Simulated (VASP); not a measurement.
# Zn (Im-3m) in VASP: further runs

Zn is run at these levels: PBE; tasks: relaxation of cell and atoms.

All numbers are computed with VASP 6.6.1; they aren't measurements. Logs are shortened: lines on timing, memory, paths and dates and some standing lists are left out, and cuts for length are marked.

### 1 The cell of the first run

Symmetry: Im-3m, No. 229, cubic system. Conventional cell: a = 2.923 Å, b = 2.923 Å, c = 2.923 Å, α = 90.00°, β = 90.00°, γ = 90.00°. Within 3.3 Å of Zn (site symmetry m-3m) lie 14 Zn at 2.53 to 2.92 Å.

This isn't the form of Zn at room conditions, which is hcp.

### 2 Relaxation of cell and atoms, PBE, target pressure 22 GPa, at which the enthalpy is minimised

INCAR

```
SYSTEM = Zn
  PREC = Accurate
  ENCUT = 600
  EDIFF = 1E-7
  ISMEAR = -1
  SIGMA = 0.08
  LREAL = .False.
  LASPH = .True.
  NELM = 60
  ALGO = Normal
  ISIF = 3
  LWAVE = .False.
  LCHARG = .False.
  GGA = PE
  IBRION = 2
  NSW = 60
  EDIFFG = -0.005
  PSTRESS = 220.0
```

KPOINTS

```
regular mesh
0
Gamma
  18 18 18
  0 0 0
```

POSCAR

```
Zn
1.0
   -1.4614355521      1.4614355521      1.4614355521
    1.4614355521     -1.4614355521      1.4614355521
    1.4614355521      1.4614355521     -1.4614355521
Zn
1
Direct
    0.0000000000      0.0000000000      0.0000000000
```

Potentials or basis: VASP PAW PBE potentials, release 64 (Zn).

Launch:

```sh
$ cat potpaw_PBE.64/Zn/POTCAR > POTCAR
$ mpirun -np 1 vasp_std > vasp.out
```

OUTCAR:

```text
SYSTEM = Zn
   PREC = Accurate
   ENCUT = 600
   EDIFF = 1E-7
   ISMEAR = -1
   LREAL = .False.
   LASPH = .True.
   NELM = 60
   ISIF = 3
   GGA = PE
   IBRION = 2
   NSW = 60
   EDIFFG = -0.005
   PSTRESS = 220.0

 ion  position               nearest neighbor table
   1  0.000  0.000  0.000-

  LATTYP: Found a body centered cubic cell.
 ALAT       =     2.9228711042

  Lattice vectors:

 A1 = (  -1.4614355521,   1.4614355521,   1.4614355521)
 A2 = (   1.4614355521,  -1.4614355521,   1.4614355521)
 A3 = (   1.4614355521,   1.4614355521,  -1.4614355521)

Analysis of symmetry for initial positions (statically):
=====================================================================
 Subroutine PRICEL returns:
 Original cell was already a primitive cell.

 Routine SETGRP: Setting up the symmetry group for a
 body centered cubic supercell.

 Subroutine GETGRP returns: Found 48 space group operations
 (whereof 48 operations were pure point group operations)
 out of a pool of 48 trial point group operations.

The static configuration has the point symmetry O_h .

Analysis of symmetry for dynamics (positions and initial velocities):
=====================================================================
 Subroutine PRICEL returns:
 Original cell was already a primitive cell.

 Routine SETGRP: Setting up the symmetry group for a
 body centered cubic supercell.

 Subroutine GETGRP returns: Found 48 space group operations
 (whereof 48 operations were pure point group operations)
 out of a pool of 48 trial point group operations.

The dynamic configuration has the point symmetry O_h .

 Subroutine INISYM returns: Found 48 space group operations
 (whereof 48 operations are pure point group operations),
 and found     1 'primitive' translations

----------------------------------------------------------------------------------------

                                     Primitive cell

  volume of cell :      12.4853

  direct lattice vectors                    reciprocal lattice vectors
    -1.461435552  1.461435552  1.461435552     0.000000000  0.342129353  0.342129353
     1.461435552 -1.461435552  1.461435552     0.342129353  0.000000000  0.342129353
     1.461435552  1.461435552 -1.461435552     0.342129353  0.342129353  0.000000000

  length of vectors
     2.531280628  2.531280628  2.531280628     0.483843971  0.483843971  0.483843971

  position of ions in fractional coordinates (direct lattice)
     0.000000000  0.000000000  0.000000000

  ion indices of the primitive-cell ions
   primitive index   ion index
                 1           1

----------------------------------------------------------------------------------------

 KPOINTS: regular mesh

Automatic generation of k-mesh.
 Grid dimensions read from file:
 generate k-points for:   18   18   18

 Generating k-lattice:

  Cartesian coordinates                     Fractional coordinates (reciprocal lattice)
     0.000000000  0.019007186  0.019007186     0.055555556  0.000000000  0.000000000
     0.019007186  0.000000000  0.019007186     0.000000000  0.055555556  0.000000000
     0.019007186  0.019007186  0.000000000     0.000000000  0.000000000  0.055555556

  Length of vectors
     0.026880221  0.026880221  0.026880221

  Shift w.r.t. Gamma in fractional coordinates (k-lattice)
     0.000000000  0.000000000  0.000000000

 Subroutine IBZKPT returns following result:
 ===========================================

 Found    195 irreducible k-points:

 Following reciprocal coordinates:
            Coordinates               Weight
  0.000000  0.000000  0.000000      1.000000
  0.055556  0.000000  0.000000     12.000000
  0.111111  0.000000  0.000000     12.000000
  0.166667  0.000000  0.000000     12.000000
  0.222222  0.000000  0.000000     12.000000
  0.277778  0.000000  0.000000     12.000000
[... 16 lines left out ...]
  0.333333  0.111111  0.000000     48.000000
  0.388889  0.111111  0.000000     48.000000
 [... further k-points ...]
   k-points           NKPTS =    195   k-points in BZ     NKDIM =    195   number of bands    NBANDS=     10
   number of dos      NEDOS =    301   number of ions     NIONS =      1
   total plane-waves  NPLWV =   8000
   dimension x,y,z NGX =    20 NGY =   20 NGZ =   20
   dimension x,y,z NGXF=    40 NGYF=   40 NGZF=   40
   ions per type =               1
   NGX,Y,Z   is equivalent  to a cutoff of  13.14, 13.14, 13.14 a.u.
   NGXF,Y,Z  is equivalent  to a cutoff of  26.27, 26.27, 26.27 a.u.
 SYSTEM =  Zn
   PREC   = accura    normal or accurate (medium, high low for compatibility)
   ISTART =      0    job   : 0-new  1-cont  2-samecut
   ICHARG =      2    charge: 1-file 2-atom 10-const
   ISPIN  =      1    spin polarized calculation?
   LNONCOLLINEAR =      F non collinear calculations
   LSORBIT =      F    spin-orbit coupling
   LASPH  =      T    aspherical Exc in radial PAW
   ENCUT  =  600.0 eV  44.10 Ry    6.64 a.u.   5.06  5.06  5.06*2*pi/ulx,y,z
   NELM   =     60;   NELMIN=  2; NELMDL= -5     # of ELM steps
   EDIFF  = 0.1E-06   stopping-criterion for ELM
   LREAL  =      F    real-space projection
   EDIFFG = -.5E-02   stopping-criterion for IOM
   NSW    =     60    number of steps for IOM
   IBRION =      2    ionic relax: 0-MD 1-quasi-New 2-CG
   NFREE  =      1    steps in history (QN), initial steepest desc. (CG)
   ISIF   =      3    stress and relaxation
   ISYM   =      2    0-nonsym 1-usesym 2-fastsym
   POTIM  = 0.5000    time-step for ionic-motion
   TEBEG  =    0.0;   TEEND  =   0.0 temperature during run
   PSTRESS=  220.0 pullay stress
   NELECT =      12.0000    total number of electrons
   NUPDOWN=      -1.0000    fix difference up-down
   EMIN   =  10.00;   EMAX   =-10.00  energy-range for DOS
   EFERMI =   0.00;   METHOD = LEGACY
   ISMEAR =    -1;   SIGMA  =   0.08  broadening in eV -4-tet -1-fermi 0-gaus
   EFERMI_NEDOS =   21; number of points for ismear=-14 and -15
   IALGO  =     38    algorithm
   IMIX   =      4    mixing-type and parameters
     AMIX     =   0.40;   BMIX     =  1.00
     AMIX_MAG =   1.60;   BMIX_MAG =  1.00
  volume/ion in A,a.u.               =      12.49        84.25
  Fermi-wavevector in a.u.,A,eV,Ry     =   1.615606  3.053054 35.513713  2.610184
  Thomas-Fermi vector in A             =   2.710327
   LORBIT       =      0    0 simple, 1 ext, 2 COOP (PROOUT), +10 PAW based schemes
   GGA     = PE    functional components
   LHFCALC =     F    Hartree Fock is set to
   AEXX    =    0.0000 exact exchange contribution
   IVDW    =     0    specifies the selected vdW correction
   LEPSILON=     F    determine dielectric tensor
   LRPA    =     F    only Hartree local field effects (RPA)
 conjugate gradient relaxation of ions
 non-spin polarized calculation
  energy-cutoff  :      600.00
  volume of cell :       12.49
 maximum number of plane-waves:       430
   NGX = 11   NGY = 11   NGZ = 11

--------------------------------------- Ionic step        1  -------------------------------------------

 number of electron      12.0000008 magnetization

 Free energy of the ion-electron system (eV)
  ---------------------------------------------------
  ext. energy  EPLUGINS =         0.00000000
  ---------------------------------------------------
  free energy    TOTEN  =        -0.84792038 eV

  energy without entropy =       -0.84105713  energy(sigma->0) =       -0.84448876

------------------------ aborting loop because EDIFF is reached ----------------------------------------

  FORCE on cell =-STRESS in cart. coord.  units (eV):
  Direction    XX          YY          ZZ          XY          YZ          ZX
  --------------------------------------------------------------------------------------
  -------------------------------------------------------------------------------------
  Total        1.8581966      1.8581966      1.8581966      0.0000000      0.0000000     -0.0000000
  in kB      238.4532449    238.4532449    238.4532449      0.0000000      0.0000000     -0.0000000
  external PRESSURE =      18.4532449 kB  Pullay stress =     220.0000000 kB
[... 59 lines left out ...]
  enthalpy is  TOTEN    =         0.8663529871 eV   P V=        1.7503238847

--------------------------------------- Ionic step        3  -------------------------------------------

 number of electron      12.0000012 magnetization

 Free energy of the ion-electron system (eV)
  ---------------------------------------------------
  ext. energy  EPLUGINS =         0.00000000
  ---------------------------------------------------
  free energy    TOTEN  =        -0.86717604 eV

  energy without entropy =       -0.86025030  energy(sigma->0) =       -0.86371317

 E-fermi :   4.8691     XC(G=0): -12.5795

 val. band max:        4.8354761734   @ k =   0.5000   0.5000   0.2778
 cond. band min:       4.8794045684   @ k =  -0.3889  -0.3889   0.1111
 fundamental gap:      0.0439283950
 Fermi energy:         4.8691044629

 k-point     1 :       0.0000    0.0000    0.0000
  band No.  band energies     occupation
      1      -7.4086      2.00000
      2      -3.7285      2.00000
      3      -3.7285      2.00000
      4      -3.7285      2.00000
      5      -3.0223      2.00000
      6      -3.0223      2.00000
      7      27.2292      0.00000
      8      27.2292      0.00000
      9      27.3110      0.00000
     10      27.3122      0.00000
[... 287 lines left out ...]
 k-point    24 :       0.3889    0.1111    0.0000
  band No.  band energies     occupation
      1      -4.5954      2.00000
      2      -4.1261      2.00000
      3      -3.1101      2.00000
      4      -3.0586      2.00000
      5      -2.7459      2.00000
      6       0.7690      2.00000
      7       5.5175      0.00060
      8      14.7239      0.00000
      9      18.0843      0.00000
     10      23.7493      0.00000

 [... further k-points ...]

------------------------ aborting loop because EDIFF is reached ----------------------------------------

  FORCE on cell =-STRESS in cart. coord.  units (eV):
  Direction    XX          YY          ZZ          XY          YZ          ZX
  --------------------------------------------------------------------------------------
  -------------------------------------------------------------------------------------
  Total        1.7342904      1.7342904      1.7342904      0.0000000     -0.0000000     -0.0000000
  in kB      220.1782232    220.1782232    220.1782232      0.0000000     -0.0000000     -0.0000000
  external PRESSURE =       0.1782232 kB  Pullay stress =     220.0000000 kB
[... 16 lines left out ...]
  FREE ENERGIE OF THE ION-ELECTRON SYSTEM (eV)
  ---------------------------------------------------
  free  energy   TOTEN  =        -0.8671760388 eV

  energy  without entropy=       -0.8602502959  energy(sigma->0) =       -0.86371317

  enthalpy is  TOTEN    =         0.8657105851 eV   P V=        1.7328866240

 reached required accuracy - stopping structural energy minimisation
```

Run time: 62 s. Hardware: 1 thread of Intel Xeon 8259CL, shared host; peak memory 0.15 GiB.

Results:

| Property | Result |
| --- | --- |
| Free energy | -0.8672 eV |
| Relaxed volume | 12.62 Å³/atom |
| Relaxed cell | a = 2.540 Å, b = 2.540 Å, c = 2.540 Å, α = 109.47°, β = 109.47°, γ = 109.47° |
| Space group after relaxing (to 0.1 Å) | Im-3m (No. 229) |
| Energy change on relaxing (the run minimises the enthalpy) | -19.3 meV/atom |
| Ionic steps | 3 |
| Pressure after relaxing | 22.0 GPa |
| Band gap on the k mesh | zero (bands 6 and 7 overlap by 5.13 eV) |

Step by step:
```csv
step,energy change (eV),largest force (eV/Å),pressure (GPa),volume (Å³)
1,0.0000,0.0000,23.85,12.49
2,-0.0361,0.0000,20.41,12.75
3,-0.0193,0.0000,22.02,12.62
```

Final structure:
```xyz
1
Lattice="-1.4667 1.4667 1.4667 1.4667 -1.4667 1.4667 1.4667 1.4667 -1.4667" Properties=species:S:1:pos:R:3 pbc="T T T"
Zn    0.0000    0.0000    0.0000
```

Caveat: the cell is relaxed towards a set pressure, so the run minimises the enthalpy, not the energy.

### 3 Relaxation of cell and atoms, PBE, target pressure 22 GPa, at which the enthalpy is minimised

This run uses another cell than the first one, of 12.58 Å³/atom.

INCAR

```
SYSTEM = Zn
PREC = Accurate
ENCUT = 600
EDIFF = 1E-6
ISMEAR = -1
SIGMA = 0.08
LREAL = .FALSE.
LASPH = .TRUE.
NELM = 60
ALGO = Normal
ISIF = 3
LWAVE = .FALSE.
LCHARG = .FALSE.
GGA = PE
IBRION = 2
NSW = 32
EDIFFG = -0.005
PSTRESS = 220.0
```

KPOINTS

```
Automatic mesh
0
G
  18 18 18
  0 0 0
```

POSCAR

```
Zn
1.0
   -1.4652329850      1.4652329850      1.4652329850
    1.4652329850     -1.4652329850      1.4652329850
    1.4652329850      1.4652329850     -1.4652329850
Zn
1
Direct
    0.0000000000      0.0000000000      0.0000000000
```

Potentials or basis: VASP PAW PBE potentials, release 64 (Zn).

Launch:

```sh
$ cat potpaw_PBE.64/Zn/POTCAR > POTCAR
$ mpirun -np 1 vasp_std > vasp.out
```

Run time: 45 s. Hardware: 1 thread of Intel Xeon 8259CL, shared host; peak memory 0.15 GiB.

Results (log left out):

```yaml
Free_energy: -0.8672 eV
Relaxed_volume: 12.62 Å³/atom
Relaxed_cell: a = 2.540 Å, b = 2.540 Å, c = 2.540 Å, α = 109.47°, β = 109.47°, γ = 109.47°
Space_group_after_relaxing_to_0.1_Å: Im-3m (No. 229)
Energy_change_on_relaxing_the_run_minimises_the_enthalpy: -5.1 meV/atom
Ionic_steps: 3
Pressure_after_relaxing: 22.0 GPa
Band_gap_on_the_k_mesh: zero (bands 6 and 7 overlap by 5.13 eV)
```

Step by step:
| step | energy change (eV) | largest force (eV/Å) | pressure (GPa) | volume (Å³) |
| --- | --- | --- | --- | --- |
| 1 | 0.0000 | 0.0000 | 22.50 | 12.58 |
| 2 | -0.0098 | 0.0000 | 21.61 | 12.65 |
| 3 | -0.0051 | 0.0000 | 22.03 | 12.62 |

Final structure:
```yaml
crystal:
  lattice:
    - [-1.46666, 1.46666, 1.46666]
    - [1.46666, -1.46666, 1.46666]
    - [1.46666, 1.46666, -1.46666]
  atoms:
    - { symbol: Zn, position: [0.00000, 0.00000, 0.00000] }
```

Levels at points of the mesh, in eV from the Fermi level:
```
           k point  band 4  band 5  band 6  band 7  band 8  band 9
(0.00, 0.00, 0.00)   -8.60   -7.89   -7.89   22.36   22.36   22.36
(0.50, 0.00, 0.00)   -7.84   -7.41   -3.72   -0.75   12.91   13.91
(0.50, 0.50, 0.50)   -7.53   -7.53    4.38    4.38    4.38    9.19
```

Caveat: the cell is relaxed towards a set pressure, so the run minimises the enthalpy, not the energy.

The gap in the log of VASP goes by the Fermi energy; the results here count the filled bands.